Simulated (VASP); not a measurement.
# Ga16HN16 (a cell with a defect) in VASP: a series of runs, part 2 of 2

VASP 6.6.1. The steps go on from the part before.

## 3. Single point, PBE, collinear spin

INCAR

```
SYSTEM = Ga16HN16
ALGO     = Normal         ! electronic algorithm
EDIFF    = 1E-6           ! SCF threshold, eV
ENCUT    = 520            ! plane-wave cutoff, eV
GGA      = PE             ! functional
GGA_COMPAT= .False.      
ISIF     = 2              ! what is computed and relaxed
ISMEAR   = 0              ! smearing method
ISPIN    = 2              ! spin polarisation
LASPH    = .True.         ! aspherical terms in the spheres
LCHARG   = .False.        ! write CHGCAR
LORBIT   = 11             ! projections on sites
LREAL    = Auto         
LWAVE    = .False.        ! write WAVECAR
MAGMOM   = 0 0 0 0 0.01 0 0 0 0 0 0 0 0 0 0 0 0 0.07 0.07 0 0.01 0.05 0.01 0 0 0 0.05 0.01 0 0.07 0.07 0 0.51 ! initial moments
NBANDS   = 170            ! bands
NELM     = 200            ! most SCF steps
NUPDOWN  = 1.0            ! fixed moment
PREC     = Accurate       ! precision mode
SIGMA    = 0.01           ! smearing width, eV
```

KPOINTS

```
Automatic mesh
0
Gamma
  1 1 1
  0.25 0.25 0.25
```

POSCAR

```
Ga16HN16
1.0
    6.4372426918      0.0000000000      0.0000000000
   -3.2186213459      5.5748157015      0.0000000000
    0.0000000000      0.0000000000     10.4870679887
Ga N H
16 16 1
Direct
    0.3329707612      0.1663977791      0.2500366907
    0.1640744659      0.3346885695      0.4997536767
    0.3337287321      0.1661088416      0.7479688514
    0.1636909233      0.3324909173      0.9992609258
    0.3323787852      0.6665596596      0.2518545066
    0.1641642017      0.8347925358      0.4996670126
    0.3330565322      0.6658403164      0.7499592256
    0.1633041576      0.8355852018      0.9987574590
    0.8322509466      0.1665126572      0.2502782767
    0.6641071713      0.3347812501      0.4990098747
    0.8327702507      0.1661442154      0.7483042860
    0.6645673624      0.3343003523      0.9988462913
    0.8323665510      0.6657538706      0.2500523379
    0.6642990341      0.8348930709      0.4997682415
    0.8327586865      0.6650785263      0.7479597161
    0.6665997578      0.8353292764      0.9992310889
    0.3310466122      0.1678151847      0.4384615512
    0.1671961731      0.3366288361      0.1906187308
    0.3355360604      0.1695728273      0.9355342175
    0.1662785953      0.3331405703      0.6881340637
    0.3312323521      0.6678344419      0.4395929752
    0.1670066421      0.8319214825      0.1899736542
    0.3315927835      0.6675324380      0.9390100568
    0.1663288601      0.8327325429      0.6879700662
    0.8311328941      0.1678833603      0.4386586624
    0.6656500637      0.3332873644      0.1880806556
    0.8297771385      0.1693772821      0.9362019620
    0.6661969490      0.3327716042      0.6867602330
    0.8312350011      0.6679800168      0.4384859197
    0.6624431177      0.8318171866      0.1906175449
    0.8294272099      0.6634278894      0.9355145180
    0.6659447436      0.8327659405      0.6881572112
   -0.0013115166      0.0002787668      0.0784667436
```

Potentials or basis: VASP PAW PBE potentials, release 64 (Ga_d, N, H).

On the command line:

```
cat potpaw_PBE.64/Ga_d/POTCAR potpaw_PBE.64/N/POTCAR potpaw_PBE.64/H/POTCAR > POTCAR
mpirun -np 1 vasp_std > vasp.out
```

OUTCAR:

```text
SYSTEM = Ga16HN16
   EDIFF = 1E-6
   ENCUT = 520
   GGA = PE
   ISIF = 2
   ISMEAR = 0
   ISPIN = 2
   LASPH = .True.
   LORBIT = 11
   LREAL = Auto
   NELM = 200
   NUPDOWN = 1.0
   PREC = Accurate

 ion  position               nearest neighbor table
   1  0.333  0.166  0.250-  26 1.97  22 1.97  18 1.97  17 1.98
   2  0.164  0.335  0.500-  21 1.96  25 1.96  17 1.97  20 1.98
   3  0.334  0.166  0.748-  28 1.96  24 1.96  19 1.97  20 1.97
   4  0.164  0.332  0.999-  23 1.97  27 1.98  19 1.98  18 2.01
   5  0.332  0.667  0.252-  18 1.95  30 1.95  22 1.95  21 1.97
   6  0.164  0.835  0.500-  29 1.96  17 1.96  21 1.97  24 1.97
[... 24 lines left out ...]
  31  0.829  0.663  0.936-  12 1.95  15 1.97   8 1.98  16 1.98
  32  0.666  0.833  0.688-  11 1.96   7 1.97  15 1.97  14 1.98
  33  0.999  0.000  0.078-

  LATTYP: Found a hexagonal cell.
 ALAT       =     6.4372426918
 C/A-ratio  =     1.6291242215

  Lattice vectors:

 A1 = (   6.4372426918,   0.0000000000,   0.0000000000)
 A2 = (  -3.2186213459,   5.5748157015,   0.0000000000)
 A3 = (   0.0000000000,   0.0000000000,  10.4870679887)
[... 2161 lines left out ...]
  external PRESSURE =       3.9178675 kB  Pullay stress =       0.0000000 kB

 VOLUME and BASIS-vectors are now :
 -----------------------------------------------------------------------------
  energy-cutoff  :      520.00
  volume of cell :      376.34
      direct lattice vectors                 reciprocal lattice vectors
     6.437242692  0.000000000  0.000000000     0.155346015  0.089689064  0.000000000
    -3.218621346  5.574815702  0.000000000     0.000000000  0.179378127  0.000000000
     0.000000000  0.000000000 10.487067989     0.000000000  0.000000000  0.095355537

 POSITION                                       TOTAL-FORCE (eV/Angst)
 -----------------------------------------------------------------------------------
      1.60784      0.92764      2.62215        -0.055416      0.050076      0.001733
     -0.02105      1.86583      5.24095         0.058487     -0.028253     -0.002165
      1.61365      0.92603      7.84400        -0.052656      0.043713     -0.005672
     -0.01644      1.85358     10.47932         0.052213     -0.027132      0.002178
     -0.00580      3.71595      2.64122        -0.044514      0.027294     -0.005509
     -1.63012      4.65381      5.24004         0.056751     -0.027633     -0.002222
[... 25 lines left out ...]
      1.60649      4.64252      7.21675        -0.001089     -0.004681     -0.002624
      6.42790      0.00155      0.82289        -0.004822      0.002946     -0.002418
 -----------------------------------------------------------------------------------
    total drift:                               -0.003238     -0.001245     -0.007991

  FREE ENERGIE OF THE ION-ELECTRON SYSTEM (eV)
  ---------------------------------------------------
  free  energy   TOTEN  =      -198.9937335138 eV

  energy  without entropy=     -198.9937335138  energy(sigma->0) =     -198.99373351

 total charge

# of ion       s       p       d       tot
------------------------------------------
    1        0.792   0.857  10.159  11.808
    2        0.792   0.862  10.162  11.816
    3        0.793   0.866  10.164  11.823
    4        0.784   0.844  10.160  11.788
    5        0.794   0.885  10.169  11.848
    6        0.792   0.863  10.162  11.817
[... 25 lines left out ...]
   32        1.235   2.482   0.000   3.717
   33        0.472   0.012   0.000   0.484
--------------------------------------------------
tot         32.902  53.446 162.595 248.943

 magnetization (x)

# of ion       s       p       d       tot
------------------------------------------
    1        0.000  -0.001  -0.000  -0.001
    2        0.000   0.000   0.000   0.001
    3        0.000   0.001   0.002   0.003
    4       -0.004  -0.006   0.013   0.004
    5        0.002   0.031   0.005   0.038
    6        0.000   0.000   0.000   0.001
[... 25 lines left out ...]
   32        0.000   0.001   0.000   0.001
   33        0.279   0.002   0.000   0.280
--------------------------------------------------
tot          0.293   0.335   0.054   0.682
```

stdout:

```text
POSCAR found type information on POSCAR GaN H
 POSCAR found :  3 types and      33 ions
 scaLAPACK will be used
 LDA part: xc-table for (Slater+PW92), standard interpolation
 POSCAR, INCAR and KPOINTS ok, starting setup
 FFT: planning ... GRIDC
 FFT: planning ... GRID_SOFT
 FFT: planning ... GRID
 WAVECAR not read
 entering main loop
```

Run time: 21 min. Hardware: 1 thread of Intel Xeon Platinum 8488C (Sapphire Rapids), shared host; peak memory 0.86 GiB.

Results:

* Free energy: -198.9937 eV
* Pressure: 0.4 GPa
* Largest force: 0.075 eV/Å
* Net moment: 1.00 μB per cell
* Site moments: Ga -0.00, +0.00, +0.04, +0.01 (each value once); N -0.00, +0.05, +0.00, +0.01 (each value once); H +0.28 μB
* Valence electrons inside the program's atomic spheres: Ga 11.81, 11.82, 11.79, 11.85, 11.83 (each value once); N 3.72, 3.71 (each value once); H 0.48

Forces in eV/Å, atoms in the order of the input:
```
Ga  -0.055  0.050  0.002
Ga   0.058 -0.028 -0.002
Ga  -0.053  0.044 -0.006
Ga   0.052 -0.027  0.002
Ga  -0.045  0.027 -0.006
Ga   0.057 -0.028 -0.002
Ga  -0.044  0.033 -0.002
Ga   0.055 -0.026  0.006
Ga  -0.043  0.038 -0.013
Ga   0.056 -0.026  0.000
Ga  -0.050  0.034  0.004
Ga   0.042 -0.019  0.003
Ga  -0.063  0.036  0.002
Ga   0.058 -0.032 -0.001
Ga  -0.059  0.036 -0.007
Ga   0.049 -0.026  0.003
N   -0.005 -0.003  0.007
N    0.018 -0.022 -0.018
N   -0.005  0.007  0.022
N   -0.002 -0.008  0.000
N   -0.018  0.007  0.002
N    0.032 -0.024  0.048
N   -0.015  0.004 -0.001
N   -0.001 -0.009  0.016
N   -0.003 -0.001 -0.009
N    0.006 -0.011  0.000
N   -0.023  0.007 -0.055
N    0.002 -0.007  0.002
N   -0.005 -0.003  0.005
N    0.021 -0.017 -0.019
N   -0.011 -0.004  0.024
N   -0.001 -0.005 -0.003
H   -0.005  0.003 -0.002
```

Stress tensor (GPa, compression positive):
```
-0.70  0.09  0.00
 0.09 -0.59  0.01
 0.00  0.01  2.46
```

Caveat: the k points lie up to 0.56 Å⁻¹ apart; the total moment is fixed, so each spin has its own Fermi level and the state may be an excited one.
